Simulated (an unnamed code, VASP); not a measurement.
One calculation of TePd, two programs

The input INCAR:

```
PREC     = Accurate       # precision mode
ENCUT    = 500            # plane-wave cutoff, eV
EDIFF    = 1E-6           # SCF threshold, eV
ISMEAR   = -1             # smearing method
SIGMA    = 0.05           # smearing width, eV
LREAL    = F              # projectors in reciprocal space
LASPH    = T              # aspherical terms in the spheres
NELM     = 200            # most SCF steps
ALGO     = Normal         # electronic algorithm
ISIF     = 2              # what is computed and relaxed
LWAVE    = F              # write WAVECAR
LCHARG   = T              # write CHGCAR
LMAXMIX  = 4              # l up to which the mixer works
LDAU     = T              # DFT+U
LDAUTYPE = 2            
LDAUL    = 2 -1           # shell
LDAUU    = 8 0            # U, eV
LDAUJ    = 0 0          
LDAUPRINT= 1            
LELF     = T              # ELF
LVHAR    = T            
NBANDS   = 15             # bands
GGA_COMPAT= F
```

KPOINTS

```
Automatic mesh
0
Gamma
  7 7 7
```

The input POSCAR:

```
TePd
1.0
    3.6310931200      0.0000000000      0.0000000000
    0.0000000000      3.6310931200      0.0000000000
    0.0000000000      0.0000000000      3.6310931200
Pd Te
1 1
Direct
    0.0000000000      0.0000000000      0.0000000000
    0.5000000000      0.5000000000      0.5000000000
```

The input input.yaml:

```yaml
crystal:
  lattice:
    - [3.63109312, 0.0, 0.0]
    - [0.0, 3.63109312, 0.0]
    - [0.0, 0.0, 3.63109312]
  atoms:
    - { symbol: Pd, position: [0.0, 0.0, 0.0] }
    - { symbol: Te, position: [0.5, 0.5, 0.5] }
hamiltonian:
  xc: lda
  pseudopotentials: { kind: paw }
  hubbard: { sites: [{ species: Pd, l: d, u_eff: 8.0 }] }
kpoints:
  mp_grid: { grid: [7, 7, 7] }
scf:
  occupations: { method: fermi_dirac, width: 0.05 }
  n_extra_bands: 6
output:
  forces: true
  stress: true
  eigenvalues: true
  dos: { projected: true, de: 0.05, nscf_kmesh: { grid: [11, 11, 11] } }
  write_density: true
  write_potential: true
  elf: true
  volumetric_format: npy
```

Alike in both runs: functional LDA; k mesh 7 × 7 × 7; occupations fermi-dirac, width 0.05 eV; no spin polarisation; Hubbard terms Pd d U = 8.0 eV.

```csv
,VASP,unnamed code
version,VASP 6.6.1,unnamed code
potentials or method,"VASP PAW LDA potentials, release 64 (Pd, Te)",unnamed-code PAW
plane-wave cutoff (eV),500,420
valence electrons in the cell,16,34
task,single point,projected density of states
```

|  | VASP | unnamed code | unnamed code less VASP |
| --- | --- | --- | --- |
| gap on the k mesh at the Fermi level (eV) | none | none | - |
| pressure (GPa) | -18.8 | -15.1 | +3.71 |

LDA's correlation is that of Perdew and Zunger in VASP and of Perdew and Wang (1992) in the unnamed code. The programs project onto different local orbitals, so the same U acts differently, and such runs can settle in different states. A gap of «none» marks a metal or a gap that the smearing closes. VASP's potentials hold 16 valence electrons a cell and the unnamed code's 34, so a difference there can come from the potentials and not from the codes.

Neither program's run includes spin-orbit coupling.

How long it took:

|  | VASP | unnamed code |
| --- | --- | --- |
| wall time | not given | 3.6 s |
| run on | 1 core | 2 threads |
| processor | Intel Xeon 8259CL | Intel Xeon Platinum 8259CL (Skylake/Cascade Lake) |
| launch command | `mpirun -np 1 vasp_std > vasp.out` | `dft run input.yaml --threads 2 --pin off --max-ram 5632MiB --backend cpu --events-out ev --progress --plain --runs-dir out` |

Each run was timed once on a host shared with other jobs, which can slow it. A run may also have computed things that aren't shown. The unnamed code was a development build. These times show the scale of the cost.
